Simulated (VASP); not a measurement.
**HfSi2: single point with PBEsol**

HfSi2, a slab with vacuum:

```
Hf Si
1.0
     3.65027    0.00000    0.00000
    -1.82514    7.17168    0.00000
     0.00000    0.00000   25.90706
Hf Si
7 14
Direct
  0.39530 0.79061 0.28950
  0.60470 0.20939 0.35966
  0.39530 0.79061 0.42983
  0.60470 0.20939 0.50000
  0.39530 0.79061 0.57017
  0.60470 0.20939 0.64034
  0.39530 0.79061 0.71050
  0.05518 0.11036 0.28950
  0.75021 0.50042 0.28950
  0.94482 0.88964 0.35966
  0.24979 0.49958 0.35966
  0.05518 0.11036 0.42983
  0.75021 0.50042 0.42983
  0.94482 0.88964 0.50000
  0.24979 0.49958 0.50000
  0.05518 0.11036 0.57017
  0.75021 0.50042 0.57017
  0.94482 0.88964 0.64034
  0.24979 0.49958 0.64034
  0.05518 0.11036 0.71050
  0.75021 0.50042 0.71050
```

```yaml
Program: VASP 6.6.1
Task: single point
Functional: PBEsol
Potentials_or_basis: VASP PAW PBE potentials, release 64 (Hf_pv, Si)
Cutoff: 400 eV
k_mesh: 10 × 5 × 1
Occupations: gaussian, width 0.1 eV
Spin: no spin polarisation
Dipole_correction: yes
Further_INCAR_settings: ALGO = Normal; EDIFF = 1e-06; NBANDS = 79; ISYM = 0; NELMDL = -8
```

| Property | Result |
| --- | --- |
| Largest force | 1.379 eV/Å |
| Band gap on the k mesh | zero (bands 63 and 64 overlap by 0.94 eV) |

Forces in eV/Å, atoms in the order of the input:
```
Hf  -0.002  0.818  0.921
Hf  -0.004 -0.365  0.207
Hf  -0.001  0.296  0.239
Hf  -0.008 -0.276  0.000
Hf  -0.001  0.296 -0.238
Hf  -0.004 -0.365 -0.207
Hf  -0.002  0.818 -0.922
Si   0.000 -1.063 -0.878
Si  -0.001  0.055  0.391
Si   0.002  0.077 -0.553
Si   0.005  0.306 -0.693
Si   0.007 -0.093 -0.014
Si  -0.004  0.019  0.008
Si   0.000  0.057  0.000
Si   0.002  0.118  0.000
Si   0.007 -0.093  0.014
Si  -0.004  0.019 -0.008
Si   0.002  0.077  0.553
Si   0.005  0.306  0.693
Si   0.000 -1.063  0.877
Si  -0.001  0.055 -0.391
```

Levels at points of the mesh, in eV from the Fermi level:
```
           k point  band 60  band 61  band 62  band 63  band 64  band 65  band 66  band 67
(0.00, 0.00, 0.00)    -0.26     0.05     0.24     0.41     0.67     0.79     0.82     1.09
(0.50, 0.00, 0.00)    -1.30    -0.96    -0.79    -0.42    -0.19     0.58     0.89     1.33
```

It took 54 min on 1 thread of Intel(R) Xeon(R) Platinum 8488C (Sapphire Rapids), with other jobs on the host, peak memory 0.89 GiB.

Caveat: the PAW data sets were made with another functional, which shifts forces and pressure a little; spin-orbit coupling is left out, which moves the levels of the heavy elements.
